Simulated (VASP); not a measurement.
Runs of VASP 6.6.1 on ReS. The structure is that of space group Fm-3m (No. 225), or close to it. The cells are those of the table. 

```csv
potentials or basis,spin,cell,cutoff (eV),gap on the mesh (eV),pressure (GPa)
"VASP PAW PBE potentials, release 64 (Re, S)",off,"a = 3.434 Å, angles 60.0°, 2 atoms",600,none,(a)
"VASP PAW PBE potentials, release 64 (Re, S)",off,"a = 3.311 Å, angles 60.0°, 2 atoms",600,none,(b)
"VASP PAW PBE potentials, release 64 (Re, S)",off,"a = 3.679 Å, angles 60.0°, 2 atoms",600,none,-21.6
"VASP PAW PBE potentials, release 64 (Re_sv_GW, S)",collinear,"a = 3.594 Å, angles 60.0°, 2 atoms",560,none,-10.3
"VASP PAW PBE potentials, release 64 (Re, S)",off,"a = 3.594 Å, angles 60.0°, 2 atoms",600,none,-14.4
```

Alike in all rows: task single point; level PBE; k mesh 14 × 14 × 14; smearing gaussian 0.1 eV.

Task: Estimate the missing entries.

Result: (a) 10.5; (b) 46.2.

Caveats: spin-orbit coupling is left out, which moves the levels of the heavy elements; an odd number of electrons without spin polarisation forces a metal (at least some runs); a magnetic or distorted state may lie lower (at least some runs); the cell stands under tension (at least some runs); the cell stands under pressure (at least some runs).

A k mesh can miss the band edges, and the runs leave out spin-orbit coupling on Re.

A gap of «none» marks levels without a gap at the run's occupations.

The runs don't all hold the same shells in valence.

Time and hardware: 5 timed runs behind this (PBE single point; inputs of 2 atoms) took 51 to 74 s of wall time each (median 68 s), on one MPI rank of various Intel Xeon processors. Launch command: `mpirun -np 1 vasp_std > vasp.out`. The hosts were shared with other jobs.
